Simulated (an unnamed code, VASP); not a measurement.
# ZrS2: VASP beside the unnamed code

POSCAR

```
ZrS2
1.0
    3.6376550943      0.0000000000      0.0000000000
   -1.8188275471      3.1503017219      0.0000000000
    0.0000000000      0.0000000000      5.7982877088
Zr S
1 2
Direct
    0.0000000000      0.0000000000      0.0000000000
    0.3333333333      0.6666666667      0.2512170082
    0.6666666667      0.3333333333      0.7487829918
```

Contents of INCAR.step1:

```
PREC     = Accurate       # precision mode
ENCUT    = 400            # plane-wave cutoff, eV
EDIFF    = 1E-5           # SCF threshold, eV
ISMEAR   = 0              # smearing method
SIGMA    = 0.01           # smearing width, eV
LREAL    = False          # projectors in reciprocal space
LASPH    = True           # aspherical terms in the spheres
NELM     = 120            # most SCF steps
ALGO     = Normal         # electronic algorithm
ISIF     = 2              # what is computed and relaxed
LWAVE    = True           # write WAVECAR
LCHARG   = False          # write CHGCAR
GGA      = PE             # functional
NBANDS   = 19             # bands
GGA_COMPAT= False
```

File INCAR.step2:

```
PREC     = Accurate       # precision mode
ENCUT    = 400            # plane-wave cutoff, eV
EDIFF    = 1E-6           # SCF threshold, eV
ISMEAR   = 0              # smearing method
SIGMA    = 0.01           # smearing width, eV
LREAL    = False          # projectors in reciprocal space
LASPH    = True           # aspherical terms in the spheres
NELM     = 120            # most SCF steps
ALGO     = Normal         # electronic algorithm
ISIF     = 2              # what is computed and relaxed
LWAVE    = False          # write WAVECAR
LCHARG   = False          # write CHGCAR
GGA      = PE             # functional
LHFCALC  = True           # exact exchange
HFSCREEN = 0.2079         # screening, 1/A
PRECFOCK = Normal       
ISTART   = 1            
NBANDS   = 19             # bands
GGA_COMPAT= False
```

File KPOINTS:

```
Automatic mesh
0
Gamma
  6 6 4
```

Input for the unnamed code:

```yaml
crystal:
  lattice:
    - [3.6376550943, 0.0, 0.0]
    - [-1.8188275471, 3.1503017219, 0.0]
    - [0.0, 0.0, 5.7982877088]
  atoms:
    - { symbol: Zr, position: [0.0, 0.0, 0.0] }
    - { symbol: S, position: [0.3333333333, 0.6666666667, 0.2512170082] }
    - { symbol: S, position: [0.6666666667, 0.3333333333, 0.7487829918] }
kpoints:
  mp_grid: { grid: [6, 6, 4] }
  band_path:
    path:
      - [0.0, 0.0, 0.0]
      - [0.5, 0.0, 0.0]
      - [0.3333333333, 0.3333333333, 0.0]
      - [0.0, 0.0, 0.5]
      - [0.5, 0.0, 0.5]
      - [0.3333333333, 0.3333333333, 0.5]
      - [-0.067708, 0.03125, 0.0]
      - [0.0, 0.5, 0.5]
    npoints: 1
hamiltonian:
  xc: hse06
scf:
  occupations: { method: fixed }
  n_extra_bands: 4
output:
  forces: true
  stress: true
  eigenvalues: true
```

Change from the starting cell: hydrostatic strain -1.0%.

Alike in both runs: task single point; functional HSE06; k mesh 6 × 6 × 4; no spin polarisation.

|  | VASP | unnamed code |
| --- | --- | --- |
| version | VASP 6.6.1 | unnamed code |
| potentials or method | VASP PAW PBE potentials, release 64 (Zr_sv, S) | plane waves, PAW |
| plane-wave cutoff (eV) | 400 | 420 |
| occupations | gaussian, width 0.01 eV | fixed |
| valence electrons in the cell | 24 | 24 |

|  | VASP | unnamed code | unnamed code less VASP |
| --- | --- | --- | --- |
| gap on the k mesh at the Fermi level (eV) | 1.53 | 1.53 | +0.002 |
| pressure (GPa) | 1.4 | 1.5 | +0.12 |
| traceless stress, the component that is largest in VASP (GPa) | -0.41 | -0.46 | -0.044 |
| rms of the force components (eV/Å) | 0.089 | 0.091 | +0.0022 |

Atom by atom the forces differ by 0.002 eV/Å (rms over components). The unnamed code's warnings: stress exchange threshold loose, stress scf threshold loose.

Run times:

|  | VASP | unnamed code |
| --- | --- | --- |
| wall time | not given | 76 s |
| run on | 1 core | 2 threads |
| processor | Intel Xeon 8259CL | Intel Xeon Platinum 8488C (Sapphire Rapids) |
| launch command | `mpirun -np 1 vasp_std > vasp.out` | `dft run input.yaml --threads 2 --pin off --max-ram 2211MiB --backend cpu --events-out ev --progress --plain --runs-dir out` |

Each time is that of a single run on a shared host, so it is rough. A time includes anything else that the run computed. The unnamed code was a development build.
